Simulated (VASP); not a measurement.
# Ge (Fd-3m) in VASP: further runs, part 2 of 2

VASP 6.6.1. The steps go on from the part before.

**5. Relaxation of cell and atoms, LDA**

This run uses another cell than the first one, of 22.64 Å³/atom, 0.980 times its volume.

File INCAR:

```
SYSTEM = Ge
ALGO     = Normal         ! electronic algorithm
EDIFF    = 1E-7           ! SCF threshold, eV
EDIFFG   = -0.01          ! ionic threshold
ENCUT    = 600            ! plane-wave cutoff, eV
GGA      = CA             ! functional
IBRION   = 2              ! ionic algorithm
ISIF     = 3              ! what is computed and relaxed
ISMEAR   = -1             ! smearing method
LASPH    = .True.         ! aspherical terms in the spheres
LCHARG   = .False.        ! write CHGCAR
LREAL    = .False.        ! projectors in reciprocal space
LWAVE    = .False.        ! write WAVECAR
NELM     = 60             ! most SCF steps
NSW      = 60             ! ionic steps
PREC     = Accurate       ! precision mode
SIGMA    = 0.05           ! smearing width, eV
```

File KPOINTS:

```
k-points
0
Gamma
  8 8 8
  0 0 0
```

File POSCAR:

```
Ge
1.0
    0.0000000000      2.8289100000      2.8289100000
    2.8289100000      0.0000000000      2.8289100000
    2.8289100000      2.8289100000      0.0000000000
Ge
2
Direct
    0.7500000000      0.7500000000      0.7500000000
    0.5000000000      0.5000000000      0.5000000000
```

Potentials or basis: VASP PAW LDA potentials, release 64 (Ge_d).

The run is started by

```bash
cat potpaw_LDA.64/Ge_d/POTCAR > POTCAR
mpirun -np 1 vasp_std > vasp.out
```

It took 20 s on 1 thread of Intel Xeon 6975P-C (Granite Rapids), shared host; peak memory 0.16 GiB.

It converged, with:

| Quantity | Value |
| --- | --- |
| Free energy | -10.3810 eV |
| Relaxed volume | 22.26 Å³/atom |
| Relaxed cell | a = 3.978 Å, b = 3.978 Å, c = 3.978 Å, α = 60.00°, β = 60.00°, γ = 60.00° |
| Space group after relaxing (to 0.05 Å) | Fd-3m (No. 227) |
| Energy gained by relaxing | 1.4 meV/atom |
| Ionic steps | 3 |
| Pressure after relaxing | 0.0 GPa |

Step by step:
```csv
step,energy change (eV),largest force (eV/Å),pressure (GPa),volume (Å³)
1,0.0000,0.0000,-1.15,45.28
2,-0.0024,0.0000,0.46,44.22
3,-0.0028,0.0000,0.03,44.51
```

Final structure:
```
Ge
1.0
     0.00000    2.81286    2.81286
     2.81286    0.00000    2.81286
     2.81286    2.81286    0.00000
Ge
2
Direct
  0.75000 0.75000 0.75000
  0.50000 0.50000 0.50000
```

Levels at points of the mesh, in eV from the Fermi level:
```
           k point  band 11  band 12  band 13  band 14  band 15  band 16  band 17  band 18
(0.00, 0.00, 0.00)   -12.96    -0.02    -0.02    -0.02    -0.01     2.51     2.51     2.51
(0.50, 0.00, 0.00)   -10.83    -7.74    -1.45    -1.45     0.09     3.70     3.70     6.95
(0.50, 0.50, 0.00)    -9.01    -9.01    -3.16    -3.16     0.62     0.62     9.53     9.53
```

**6. Single point, RPBE+D4**

File INCAR:

```
PREC = Accurate
ENCUT = 520
EDIFF = 1E-6
ISMEAR = -1
SIGMA = 0.05
LREAL = False
LASPH = True
NELM = 100
ALGO = Normal
ISIF = 2
LWAVE = False
LCHARG = False
GGA = RP
IVDW = 13
NBANDS = 21
```

File KPOINTS:

```
Automatic mesh
0
Gamma
  8 8 8
```

File POSCAR:

```
Ge
1.0
    0.0000000000      2.8476450493      2.8476450493
    2.8476450493      0.0000000000      2.8476450493
    2.8476450493      2.8476450493      0.0000000000
Ge
2
Direct
    0.7500000000      0.7500000000      0.7500000000
    0.5000000000      0.5000000000      0.5000000000
```

Potentials or basis: VASP PAW PBE potentials, release 64 (Ge_d).

The run is started by

```bash
cat potpaw_PBE.64/Ge_d/POTCAR > POTCAR
mpirun -np 1 vasp_std > vasp.out
```

OUTCAR:

```text
PREC = Accurate
   ENCUT = 520
   EDIFF = 1E-6
   ISMEAR = -1
   LREAL = False
   LASPH = True
   NELM = 100
   ISIF = 2
   GGA = RP
   IVDW = 13

 ion  position               nearest neighbor table
   1  0.750  0.750  0.750-   2 2.47   2 2.47   2 2.47   2 2.47
   2  0.500  0.500  0.500-   1 2.47   1 2.47   1 2.47   1 2.47

  LATTYP: Found a face centered cubic cell.
 ALAT       =     5.6952900986

  Lattice vectors:

 A1 = (   0.0000000000,   2.8476450493,   2.8476450493)
 A2 = (   2.8476450493,   0.0000000000,   2.8476450493)
 A3 = (   2.8476450493,   2.8476450493,   0.0000000000)

Analysis of symmetry for initial positions (statically):
=====================================================================
 Subroutine PRICEL returns:
 Original cell was already a primitive cell.

 Routine SETGRP: Setting up the symmetry group for a
 face centered cubic supercell.

 Subroutine GETGRP returns: Found 48 space group operations
 (whereof 24 operations were pure point group operations)
 out of a pool of 48 trial point group operations.

The static configuration has the point symmetry T_d .
 The point group associated with its full space group is O_h .

Analysis of symmetry for dynamics (positions and initial velocities):
=====================================================================
 Subroutine PRICEL returns:
 Original cell was already a primitive cell.

 Routine SETGRP: Setting up the symmetry group for a
 face centered cubic supercell.

 Subroutine GETGRP returns: Found 48 space group operations
 (whereof 24 operations were pure point group operations)
 out of a pool of 48 trial point group operations.

The dynamic configuration has the point symmetry T_d .
 The point group associated with its full space group is O_h .

 Subroutine INISYM returns: Found 48 space group operations
 (whereof 24 operations are pure point group operations),
 and found     1 'primitive' translations

[... 110 lines left out ...]
   EFERMI_NEDOS =   21; number of points for ismear=-14 and -15
   IALGO  =     38    algorithm
   IMIX   =      4    mixing-type and parameters
     AMIX     =   0.40;   BMIX     =  1.00
     AMIX_MAG =   1.60;   BMIX_MAG =  1.00
  volume/ion in A,a.u.               =      23.09       155.83
  Fermi-wavevector in a.u.,A,eV,Ry     =   1.385580  2.618367 26.120905  1.919832
  Thomas-Fermi vector in A             =   2.509977
   LORBIT       =      0    0 simple, 1 ext, 2 COOP (PROOUT), +10 PAW based schemes
   GGA     = RP    functional components
   LHFCALC =     F    Hartree Fock is set to
   AEXX    =    0.0000 exact exchange contribution
   IVDW    =    13    specifies the selected vdW correction
   LEPSILON=     F    determine dielectric tensor
   LRPA    =     F    only Hartree local field effects (RPA)
 non-spin polarized calculation
  energy-cutoff  :      520.00
  volume of cell :       46.18
 maximum number of plane-waves:      1265
 NGX is ok and might be reduce to    30
   NGX = 15   NGY = 15   NGZ = 15

 number of electron      28.0000006 magnetization

 Free energy of the ion-electron system (eV)
  ---------------------------------------------------
  ext. energy  EPLUGINS =         0.00000000
  ---------------------------------------------------
  free energy    TOTEN  =        -8.32371552 eV

  energy without entropy =       -8.32309234  energy(sigma->0) =       -8.32340393

 E-fermi :   4.9521     XC(G=0):  -9.6523

 val. band max:        4.9127220592   @ k =   0.0000   0.0000   0.0000
 cond. band min:       5.1226226144   @ k =   0.5000   0.0000   0.0000
 fundamental gap:      0.2099005552
 Fermi energy:         4.9521082297

 k-point     1 :       0.0000    0.0000    0.0000
  band No.  band energies     occupation
      1     -19.8997      2.00000
      2     -19.8997      2.00000
      3     -19.8997      2.00000
      4     -19.8655      2.00000
      5     -19.8655      2.00000
      6     -19.6661      2.00000
[... 565 lines left out ...]
     20      15.9171      0.00000
     21      16.3330      0.00000

 [... further k-points ...]

------------------------ aborting loop because EDIFF is reached ----------------------------------------

  DFT-D4 for vdW energy calculation

  Edisp (eV):   -1.18744

  FORCE on cell =-STRESS in cart. coord.  units (eV):
  Direction    XX          YY          ZZ          XY          YZ          ZX
  --------------------------------------------------------------------------------------
  -------------------------------------------------------------------------------------
  Total      -0.25465    -0.25465    -0.25465     0.00000     0.00000     0.00000
  in kB      -8.83434    -8.83434    -8.83434     0.00000     0.00000     0.00000
  external pressure =       -8.83 kB  Pullay stress =        0.00 kB

 VOLUME and BASIS-vectors are now :
 -----------------------------------------------------------------------------
  energy-cutoff  :      520.00
  volume of cell :       46.18
      direct lattice vectors                 reciprocal lattice vectors
     0.000000000  2.847645049  2.847645049    -0.175583681  0.175583681  0.175583681
     2.847645049  0.000000000  2.847645049     0.175583681 -0.175583681  0.175583681
     2.847645049  2.847645049  0.000000000     0.175583681  0.175583681 -0.175583681

 POSITION                                       TOTAL-FORCE (eV/Angst)
 -----------------------------------------------------------------------------------
      4.27147      4.27147      4.27147         0.000000      0.000000      0.000000
      2.84765      2.84765      2.84765        -0.000000     -0.000000     -0.000000
 -----------------------------------------------------------------------------------
    total drift:                                0.000000     -0.000000     -0.000000

  FREE ENERGIE OF THE ION-ELECTRON SYSTEM (eV)
  ---------------------------------------------------
  free  energy   TOTEN  =        -9.5111516504 eV

  energy  without entropy=       -9.5105284711  energy(sigma->0) =       -9.51084006
```

Run time: 15 s. Hardware: 1 thread of AMD EPYC 9R45 (Zen 5), shared host; peak memory 0.14 GiB.

What came out:

- Free energy: -9.5112 eV
- Pressure: -0.9 GPa
- Band gap on the k mesh: zero (filled and empty bands touch)
- Dispersion energy per atom: -0.594 eV

Caveat: the PAW data sets were made with another functional, which shifts forces and pressure a little; pairwise dispersion overbinds metals, which lowers pressure and volume.

**7. Overview**

```tsv
task	level	potentials or basis	cell	cutoff (eV)	gap on the mesh (eV)	pressure (GPa)
single point	r2SCAN	VASP PAW PBE potentials, release 64 (Ge_d)	a = 4.027 Å, angles 60.0°, 2 atoms	520	0.21	-0.7
single point	r2SCAN	VASP PAW PBE potentials, release 64 (Ge_d)	a = 4.053 Å, angles 60.0°, 2 atoms	520	-	-1.9
single point	r2SCAN	VASP PAW PBE potentials, release 64 (Ge_d)	a = 4.079 Å, angles 60.0°, 2 atoms	520	none	-3.0
relaxation of cell and atoms	LDA	VASP PAW LDA potentials, release 64 (Ge_d)	relaxed from a = 4.001 Å, angles 60.0°, 2 atoms	600	-	0.0
single point	RPBE+D4	VASP PAW PBE potentials, release 64 (Ge_d)	a = 4.027 Å, angles 60.0°, 2 atoms	520	none	-0.9
```

Alike in all rows: no spin polarisation; k mesh 8 × 8 × 8; smearing fermi-dirac 0.05 eV.

Caveats: the PAW data sets were made with another functional, which shifts forces and pressure a little (some runs); pairwise dispersion overbinds metals, which lowers pressure and volume (some runs).

Total energies depend on the potentials used, so only differences within one code and one set of settings carry meaning.

**8. How close it comes**

Step 2. Measured gap of Ge: 0.666 eV (indirect; 293 K; “Electronic and optical properties of SixGe1-x-ySny alloys lattice-matched to Ge”, 2021, arxiv:2109.02782). This calculation gives 0.21 eV (-0.45 eV). 3 values of this kind are on record (0.666 to 0.807 eV); this one was drawn at random among those near their median. Spin-orbit coupling on Ge is left out. The value is that of r2SCAN on a finite k mesh, which can miss the band edges, without temperature or zero-point motion.

Step 5. The cell as given is a measured one (22.64 Å³/atom); LDA puts the equilibrium volume -1.7 % from it, thermal expansion not counted.

Step 6. Measured gap of Ge: 0.744 eV (indirect; 0 K; “Temperature-dependent photoluminescence in Ge: experiment and theory”, 2020, arxiv:2003.00143). This calculation gives 0.00 eV (-0.74 eV). 3 values of this kind are on record (0.666 to 0.807 eV); this one was drawn at random among those near their median. Spin-orbit coupling on Ge is left out. The value is that of RPBE+D4 on a finite k mesh, which can miss the band edges, without temperature or zero-point motion. Semilocal functionals fall short of measured gaps as a rule.
